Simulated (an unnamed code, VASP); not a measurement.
**Al in VASP and in the unnamed code**

The input INCAR:

```
SYSTEM = Al
  PREC = Accurate
  ENCUT = 600
  EDIFF = 1E-6
  ISMEAR = 0
  SIGMA = 0.1
  LREAL = .False.
  LASPH = .True.
  NELM = 100
  ALGO = Fast
  ISIF = 3
  LWAVE = .False.
  LCHARG = .False.
  GGA = PE
  IBRION = 2
  NSW = 100
  EDIFFG = -0.01
```

KPOINTS

```
regular mesh
0
Gamma
  28 28 28
  0 0 0
```

Contents of POSCAR:

```
Al
1.0
   -1.4148601729      1.4148601729      2.0613126972
    1.4148601729     -1.4148601729      2.0613126972
    1.4148601729      1.4148601729     -2.0613126972
Al
1
Direct
    0.5000000000      0.5000000000      0.0000000000
```

Input for the unnamed code:

```yaml
crystal:
  lattice:
    - [-1.4148601729, 1.4148601729, 2.0613126972]
    - [1.4148601729, -1.4148601729, 2.0613126972]
    - [1.4148601729, 1.4148601729, -2.0613126972]
  atoms:
    - { symbol: Al, position: [0.5, 0.5, 0.0] }
basis:
  ecutwfc: 420
kpoints:
  mp_grid: { grid: [28, 28, 28] }
hamiltonian:
  xc: pbe
scf:
  occupations: { method: gaussian, width: 0.1 }
output:
  forces: true
  stress: true
  eigenvalues: true
relax:
  adjacent_minimum: "off"
  f_tol: 0.01
  max_steps: 80
  cell: { stress_tol: 0.05 }
```

Alike in both runs: task relaxation of cell and atoms; functional PBE; k mesh 28 × 28 × 28; occupations gaussian, width 0.1 eV; no spin polarisation.

|  | VASP | unnamed code |
| --- | --- | --- |
| version | VASP 6.6.1 | unnamed code |
| potentials or method | VASP PAW PBE potentials, release 64 (Al) | scalar-relativistic, plane waves, PAW |
| plane-wave cutoff (eV) | 600 | 420 |
| valence electrons in the cell | 3 | 3 |

|  | VASP | unnamed code | unnamed code less VASP |
| --- | --- | --- | --- |
| gap on the k mesh at the Fermi level, each at its own relaxed structure (eV) | none | none | - |
| relaxed volume (Å³/atom) | 16.48 | 16.50 | +0.017 |
| relaxed length of the cell vector where the two differ most in proportion (Å) | 2.856 | 2.857 | +0.0012 |

A gap of «none» marks a metal or a gap that the smearing closes.

How long it took:

- unnamed code: 60 s of wall time on 1 thread of an Arm Neoverse V1, started by `dft run input.yaml --threads 1 --pin off --max-ram 2560MiB --backend cpu --events-out ev --progress --plain --runs-dir out`.

Each time is that of a single run on a host shared with other jobs, which can slow it. The unnamed code's time covers its whole relaxation, of 5 steps. The unnamed code was a development build. These times show the scale of the cost.
